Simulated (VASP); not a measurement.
# Al15GeN16 (a cell with a defect) in VASP: relaxation of the atoms with PBE

Aim: the relaxation of the atoms of Al15GeN16 (a cell with a defect) with PBE.

Everything below comes from runs of VASP 6.6.1. Logs are shortened: lines on timing, memory, paths and dates and some standing lists are left out, and cuts for length are marked.

**1. The cell of the first run**

The cell holds a defect, 32 atoms: a = 6.260 Å, b = 6.260 Å, c = 10.035 Å, α = 90.00°, β = 90.00°, γ = 120.00°.

**2. Relaxation of the atoms, PBE**

Contents of INCAR:

```
SYSTEM = Al15GeN16
PREC = Accurate
ENCUT = 520
EDIFF = 1E-7
ISMEAR = -1
SIGMA = 0.01
LREAL = Auto
LASPH = .TRUE.
NELM = 120
ALGO = Normal
ISIF = 2
LWAVE = .FALSE.
LCHARG = .FALSE.
GGA = PE
IBRION = 2
NSW = 100
EDIFFG = -0.03
NELECT = 138.0
GGA_COMPAT = .FALSE.
NELMIN = 4
```

Contents of KPOINTS:

```
Automatic mesh
0
Gamma
  1 1 1
  0.25 0.25 0.25
```

Contents of POSCAR:

```
Al15GeN16
1.0
    6.2595139100      0.0000000600      0.0000000000
   -3.1297570100      5.4208980300      0.0000000000
    0.0000000000      0.0000000000     10.0348065900
Al Ge N
15 1 16
Direct
    0.3333333300      0.1666666700      0.2496176900
    0.3333333300      0.1666666700      0.7496176900
    0.1666666700      0.3333333300      0.9996176900
    0.3333333300      0.6666666700      0.2496176900
    0.1666666700      0.8333333300      0.4996176900
    0.3333333300      0.6666666700      0.7496176900
    0.1666666700      0.8333333300      0.9996176900
    0.8333333300      0.1666666700      0.2496176900
    0.6666666700      0.3333333300      0.4996176900
    0.8333333300      0.1666666700      0.7496176900
    0.6666666700      0.3333333300      0.9996176900
    0.8333333300      0.6666666700      0.2496176900
    0.6666666700      0.8333333300      0.4996176900
    0.8333333300      0.6666666700      0.7496176900
    0.6666666700      0.8333333300      0.9996176900
    0.1666666700      0.3333333300      0.4996176900
    0.3333333300      0.1666666700      0.4403823100
    0.1666666700      0.3333333300      0.1903823100
    0.3333333300      0.1666666700      0.9403823100
    0.1666666700      0.3333333300      0.6903823100
    0.3333333300      0.6666666700      0.4403823100
    0.1666666700      0.8333333300      0.1903823100
    0.3333333300      0.6666666700      0.9403823100
    0.1666666700      0.8333333300      0.6903823100
    0.8333333300      0.1666666700      0.4403823100
    0.6666666700      0.3333333300      0.1903823100
    0.8333333300      0.1666666700      0.9403823100
    0.6666666700      0.3333333300      0.6903823100
    0.8333333300      0.6666666700      0.4403823100
    0.6666666700      0.8333333300      0.1903823100
    0.8333333300      0.6666666700      0.9403823100
    0.6666666700      0.8333333300      0.6903823100
```

Potentials or basis: VASP PAW PBE potentials, release 64 (Al, Ge_d, N).

Started as:

```sh
$ cat potpaw_PBE.64/Al/POTCAR potpaw_PBE.64/Ge_d/POTCAR potpaw_PBE.64/N/POTCAR > POTCAR
$ mpirun -np 1 vasp_std > vasp.out
```

OUTCAR:

```text
SYSTEM = Al15GeN16
   PREC = Accurate
   ENCUT = 520
   EDIFF = 1E-7
   ISMEAR = -1
   LREAL = Auto
   LASPH = .TRUE.
   NELM = 120
   ISIF = 2
   GGA = PE
   IBRION = 2
   NSW = 100
   EDIFFG = -0.03
   NELECT = 138.0
   NELMIN = 4

 ion  position               nearest neighbor table
   1  0.333  0.167  0.250-  18 1.90  26 1.90  22 1.90  17 1.91   3 3.09  16 3.09  11 3.09   9 3.09
                             7 3.09   5 3.09  12 3.13  12 3.13   8 3.13   8 3.13   4 3.13   4 3.13
   2  0.333  0.167  0.750-  20 1.90  28 1.90  24 1.90  19 1.91   3 3.09  16 3.09  11 3.09   9 3.09
                             7 3.09   5 3.09  14 3.13  14 3.13  10 3.13  10 3.13   6 3.13   6 3.13
   3  0.167  0.333  1.000-  19 1.90  27 1.90  23 1.90  18 1.91   1 3.09   2 3.09   8 3.09  10 3.09
                             4 3.09   6 3.09  15 3.13  15 3.13  11 3.13  11 3.13   7 3.13   7 3.13
   4  0.333  0.667  0.250-  22 1.90  30 1.90  18 1.90  21 1.91   5 3.09   7 3.09  13 3.09  15 3.09
                             3 3.09  16 3.09   8 3.13   8 3.13  12 3.13  12 3.13   1 3.13   1 3.13
   5  0.167  0.833  0.500-  21 1.90  29 1.90  17 1.90  24 1.91   4 3.09   6 3.09  12 3.09  14 3.09
                             1 3.09   2 3.09   9 3.13   9 3.13  13 3.13  13 3.13  16 3.13  16 3.13
   6  0.333  0.667  0.750-  24 1.90  32 1.90  20 1.90  23 1.91   5 3.09   7 3.09  13 3.09  15 3.09
                             3 3.09  16 3.09  10 3.13  10 3.13  14 3.13  14 3.13   2 3.13   2 3.13
   7  0.167  0.833  1.000-  23 1.90  31 1.90  19 1.90  22 1.91   4 3.09   6 3.09  12 3.09  14 3.09
                             1 3.09   2 3.09  11 3.13  11 3.13  15 3.13  15 3.13   3 3.13   3 3.13
   8  0.833  0.167  0.250-  26 1.90  18 1.90  30 1.90  25 1.91   9 3.09  11 3.09   3 3.09  16 3.09
                            15 3.09  13 3.09   4 3.13   4 3.13   1 3.13   1 3.13  12 3.13  12 3.13
   9  0.667  0.333  0.500-  25 1.90  17 1.90  29 1.90  28 1.91   8 3.09  10 3.09   1 3.09   2 3.09
[... 17 lines left out ...]
  19  0.333  0.167  0.940-   3 1.90  11 1.90   7 1.90   2 1.91
  20  0.167  0.333  0.690-   2 1.90  10 1.90   6 1.90  16 1.91
  21  0.333  0.667  0.440-   5 1.90  13 1.90  16 1.90   4 1.91
  22  0.167  0.833  0.190-   4 1.90  12 1.90   1 1.90   7 1.91
[... 8 lines left out ...]
  31  0.833  0.667  0.940-  15 1.90   7 1.90  11 1.90  14 1.91
  32  0.667  0.833  0.690-  14 1.90   6 1.90  10 1.90  13 1.91

  LATTYP: Found a hexagonal cell.
 ALAT       =     6.2595139100
 C/A-ratio  =     1.6031287308

  Lattice vectors:

 A1 = (   6.2595139100,   0.0000000600,   0.0000000000)
 A2 = (  -3.1297570100,   5.4208980300,   0.0000000000)
 A3 = (   0.0000000000,   0.0000000000,  10.0348065900)

Analysis of symmetry for initial positions (statically):
=====================================================================
 Subroutine PRICEL returns:
 Original cell was already a primitive cell.

 Routine SETGRP: Setting up the symmetry group for a
 hexagonal supercell.

 Subroutine GETGRP returns: Found  6 space group operations
 (whereof  2 operations were pure point group operations)
[... 170 lines left out ...]
   EFERMI_NEDOS =   21; number of points for ismear=-14 and -15
   IALGO  =     38    algorithm
   IMIX   =      4    mixing-type and parameters
     AMIX     =   0.40;   BMIX     =  1.00
     AMIX_MAG =   1.60;   BMIX_MAG =  1.00
  volume/ion in A,a.u.               =      10.64        71.81
  Fermi-wavevector in a.u.,A,eV,Ry     =   1.211512  2.289425 19.970092  1.467760
  Thomas-Fermi vector in A             =   2.347025
   LORBIT       =      0    0 simple, 1 ext, 2 COOP (PROOUT), +10 PAW based schemes
   GGA     = PE    functional components
   LHFCALC =     F    Hartree Fock is set to
   AEXX    =    0.0000 exact exchange contribution
   IVDW    =     0    specifies the selected vdW correction
   LEPSILON=     F    determine dielectric tensor
   LRPA    =     F    only Hartree local field effects (RPA)
 conjugate gradient relaxation of ions
 non-spin polarized calculation
  energy-cutoff  :      520.00
  volume of cell :      340.50
 maximum number of plane-waves:      9148
 NGX is ok and might be reduce to    48

--------------------------------------- Ionic step        1  -------------------------------------------

 number of electron     137.9999971 magnetization

 Free energy of the ion-electron system (eV)
  ---------------------------------------------------
  ext. energy  EPLUGINS =         0.00000000
  ---------------------------------------------------
  free energy    TOTEN  =      -247.28250474 eV

  energy without entropy =     -247.28250474  energy(sigma->0) =     -247.28250474

------------------------ aborting loop because EDIFF is reached ----------------------------------------

  FORCE on cell =-STRESS in cart. coord.  units (eV):
  Direction    XX          YY          ZZ          XY          YZ          ZX
  --------------------------------------------------------------------------------------
  -------------------------------------------------------------------------------------
  Total      -13.3889114    -13.3889114     -5.4334013      0.0000000      0.0000000      0.0000000
  in kB      -62.9991941    -62.9991940    -25.5659248      0.0000000      0.0000000      0.0000000
  external PRESSURE =     -50.5214376 kB  Pullay stress =       0.0000000 kB
[... 515 lines left out ...]
--------------------------------------- Ionic step        9  -------------------------------------------

 number of electron     137.9999973 magnetization

 Free energy of the ion-electron system (eV)
  ---------------------------------------------------
  ext. energy  EPLUGINS =         0.00000000
  ---------------------------------------------------
  free energy    TOTEN  =      -247.48809598 eV

  energy without entropy =     -247.48809598  energy(sigma->0) =     -247.48809598

 E-fermi :   5.8190     XC(G=0): -10.8918

 val. band max:        5.5796820988   @ k =   0.2500   0.2500   0.2500
 cond. band min:      11.0271680503   @ k =   0.2500   0.2500   0.2500
 fundamental gap:      5.4474859515
 Fermi energy:         5.8190360311

 k-point     1 :       0.2500    0.2500    0.2500
  band No.  band energies     occupation
      1     -17.8024      2.00000
      2     -17.8022      2.00000
      3     -17.7998      2.00000
      4     -17.7070      2.00000
      5     -17.7070      2.00000
      6      -9.2038      2.00000
[... 73 lines left out ...]
     80      12.8117      0.00000
     81      12.9874      0.00000
 [bands above 81 left out]

------------------------ aborting loop because EDIFF is reached ----------------------------------------

  FORCE on cell =-STRESS in cart. coord.  units (eV):
  Direction    XX          YY          ZZ          XY          YZ          ZX
  --------------------------------------------------------------------------------------
  -------------------------------------------------------------------------------------
  Total      -14.1769017    -14.1769017     -3.5194701      0.0000000      0.0000000     -0.0000000
  in kB      -66.7069454    -66.7069453    -16.5602545      0.0000000      0.0000000     -0.0000000
  external PRESSURE =     -49.9913818 kB  Pullay stress =       0.0000000 kB
[... 47 lines left out ...]
  FREE ENERGIE OF THE ION-ELECTRON SYSTEM (eV)
  ---------------------------------------------------
  free  energy   TOTEN  =      -247.4880959848 eV

  energy  without entropy=     -247.4880959848  energy(sigma->0) =     -247.48809598

 reached required accuracy - stopping structural energy minimisation
```

OSZICAR:

```text
N       E                     dE             d eps       ncg     rms          rms(c)
DAV:   1     0.915891369842E+03    0.91589E+03   -0.62988E+04   234   0.187E+03
DAV:   2    -0.115808192281E+03   -0.10317E+04   -0.97654E+03   226   0.574E+02
DAV:   3    -0.272786490384E+03   -0.15698E+03   -0.15556E+03   200   0.149E+02
[... 105 lines left out ...]
DAV:   1    -0.247488091821E+03   -0.10950E-04   -0.41332E-03   178   0.245E-01    0.104E-02
DAV:   2    -0.247488097841E+03   -0.60199E-05   -0.85627E-05   224   0.337E-02    0.734E-03
DAV:   3    -0.247488096564E+03    0.12771E-05   -0.26632E-06   208   0.870E-03    0.453E-03
DAV:   4    -0.247488095950E+03    0.61315E-06   -0.32562E-06   208   0.778E-03    0.163E-03
DAV:   5    -0.247488095985E+03   -0.34404E-07   -0.88834E-07   200   0.389E-03
   9 F= -.24748810E+03 E0= -.24748810E+03  d E =-.508986E-03
```

Run time: 13 min. Hardware: 1 thread of Oxide Virtual Turin-like, shared host; peak memory 0.46 GiB.

What came out:

| Property | Result |
| --- | --- |
| Free energy | -247.4881 eV |
| Energy gained by relaxing | 6.4 meV/atom |
| Ionic steps | 9 |
| Largest force after relaxing | 0.023 eV/Å |

Forces on the atoms (eV/Å):
```
Al  -0.001  0.000 -0.006
Al  -0.001  0.001 -0.008
Al   0.000  0.000 -0.010
Al   0.000 -0.001 -0.006
Al   0.002  0.001  0.020
Al   0.000 -0.002 -0.008
Al   0.002  0.001 -0.009
Al   0.001  0.000 -0.006
Al   0.000 -0.002  0.020
Al   0.001  0.001 -0.008
Al   0.000 -0.002 -0.009
Al   0.000  0.000 -0.001
Al  -0.002  0.001  0.020
Al   0.000  0.000 -0.007
Al  -0.002  0.001 -0.009
Ge   0.000  0.000  0.011
N   -0.004  0.002 -0.011
N    0.000  0.000 -0.005
N   -0.005  0.003  0.009
N    0.000  0.000 -0.020
N    0.000 -0.005 -0.011
N    0.007  0.004  0.005
N    0.000 -0.006  0.009
N    0.010  0.006  0.002
N    0.004  0.002 -0.011
N    0.000 -0.008  0.005
N    0.005  0.003  0.009
N    0.000 -0.011  0.002
N    0.000  0.000  0.004
N   -0.007  0.004  0.005
N    0.000  0.000  0.023
N   -0.010  0.006  0.002
```

The path:
```tsv
step	energy change (eV)	largest force (eV/Å)	pressure (GPa)
1	0.0000	1.1036	-5.05
2	-0.0344	1.2412	-4.72
3	-0.1901	0.2102	-4.99
4	-0.2009	0.1756	-4.98
5	-0.2011	0.1551	-4.98
6	-0.2046	0.0457	-4.99
7	-0.2051	0.0583	-4.99
8	-0.2056	0.0303	-5.00
9	-0.2056	0.0235	-5.00
```

Final structure:
```yaml
crystal:
  lattice:
    - [6.25951, 0.00000, 0.00000]
    - [-3.12976, 5.42090, 0.00000]
    - [0.00000, 0.00000, 10.03481]
  atoms:
    - { symbol: Al, position: [0.33342, 0.16658, 0.24563] }
    - { symbol: Al, position: [0.33545, 0.16455, 0.75214] }
    - { symbol: Al, position: [0.16667, 0.33333, 0.00028] }
    - { symbol: Al, position: [0.33342, 0.66684, 0.24563] }
    - { symbol: Al, position: [0.16186, 0.83093, 0.50199] }
    - { symbol: Al, position: [0.33545, 0.67090, 0.75214] }
    - { symbol: Al, position: [0.16594, 0.83297, 0.00004] }
    - { symbol: Al, position: [0.83316, 0.16658, 0.24563] }
    - { symbol: Al, position: [0.66907, 0.33814, 0.50199] }
    - { symbol: Al, position: [0.82910, 0.16455, 0.75214] }
    - { symbol: Al, position: [0.66703, 0.33406, 0.00004] }
    - { symbol: Al, position: [0.83333, 0.66667, 0.24874] }
    - { symbol: Al, position: [0.66907, 0.83093, 0.50199] }
    - { symbol: Al, position: [0.83333, 0.66667, 0.75201] }
    - { symbol: Al, position: [0.66703, 0.83297, 0.00004] }
    - { symbol: Ge, position: [0.16667, 0.33333, 0.50008] }
    - { symbol: N, position: [0.33300, 0.16700, 0.43965] }
    - { symbol: N, position: [0.16667, 0.33333, 0.19056] }
    - { symbol: N, position: [0.33308, 0.16692, 0.94019] }
    - { symbol: N, position: [0.16667, 0.33333, 0.68868] }
    - { symbol: N, position: [0.33300, 0.66600, 0.43965] }
    - { symbol: N, position: [0.16665, 0.83333, 0.19048] }
    - { symbol: N, position: [0.33308, 0.66617, 0.94019] }
    - { symbol: N, position: [0.16637, 0.83319, 0.68973] }
    - { symbol: N, position: [0.83400, 0.16700, 0.43965] }
    - { symbol: N, position: [0.66667, 0.33335, 0.19048] }
    - { symbol: N, position: [0.83383, 0.16692, 0.94019] }
    - { symbol: N, position: [0.66681, 0.33363, 0.68973] }
    - { symbol: N, position: [0.83333, 0.66667, 0.43958] }
    - { symbol: N, position: [0.66667, 0.83333, 0.19048] }
    - { symbol: N, position: [0.83333, 0.66667, 0.94046] }
    - { symbol: N, position: [0.66681, 0.83319, 0.68973] }
```

Levels at points of the mesh, in eV from the Fermi level:
| k point | band 67 | band 68 | band 69 | band 70 | band 71 | band 72 |
| --- | --- | --- | --- | --- | --- | --- |
| (0.25, 0.25, 0.25) | -0.56 | -0.41 | -0.24 | 5.21 | 5.51 | 6.01 |

Caveat: the k points lie up to 1.16 Å⁻¹ apart, too coarse for converged energies, forces and pressures; the cell carries a net charge on a neutralising background, which shifts energy and pressure; the cell is charged against a uniform background, so pressure and absolute levels hang on convention.
